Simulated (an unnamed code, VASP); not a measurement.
C: VASP beside the unnamed code

```
C
1.0
     0.00000   -1.78340   -1.78340
    -1.78340    0.00000   -1.78340
     1.78340    1.78340   -3.56680
C
4
Cartesian
  -0.0245 -0.0245 -5.3992
  0.0245 0.0245 -1.7344
  0.8672 0.8672 -4.5075
  -0.8672 -0.8672 -4.4095
```

Change from the starting cell: mode 4 (559.6 1/cm) frozen in, largest displacement -0.060 Å.

Alike in both runs: task single point; functional r2SCAN; k mesh 12 × 12 × 10; occupations gaussian, width 0.05 eV; no spin polarisation.

|  | VASP | unnamed code |
| --- | --- | --- |
| version | VASP 6.6.1 | unnamed code |
| potentials or method | VASP PAW PBE potentials, release 64 (C) | scalar-relativistic, plane waves, PAW |
| plane-wave cutoff (eV) | 660 | 500 |
| valence electrons in the cell | 16 | 16 |

|  | VASP | unnamed code | unnamed code less VASP |
| --- | --- | --- | --- |
| gap on the k mesh at the Fermi level (eV) | 4.24 | 4.27 | +0.028 |
| least direct gap on the mesh (eV) | 5.76 | 5.80 | +0.044 |
| pressure (GPa) | -2.4 | -2.6 | -0.15 |
| traceless stress, the component that is largest in VASP (GPa) | -0.88 | -0.88 | -0.003 |
| rms of the force components (eV/Å) | 0.480 | 0.481 | +0.0009 |

VASP's potentials were made for PBE, not for r2SCAN. Atom by atom the forces differ by 0.001 eV/Å (rms over components).

How long it took:

|  | VASP | unnamed code |
| --- | --- | --- |
| wall time | not given | 7.4 s |
| run on | 1 core | 2 threads |
| processor | virtual AMD Turin | Arm Neoverse V1 |
| launch command | `mpirun -np 1 vasp_std > vasp.out` | `dft run input.yaml --threads 2 --pin off --max-ram 5120MiB --backend cpu --events-out ev --progress --plain --runs-dir out` |

Each run was timed once on a shared host, so it is rough. A time includes anything else that the run computed. The unnamed code was a development build. These times show the scale of the cost.
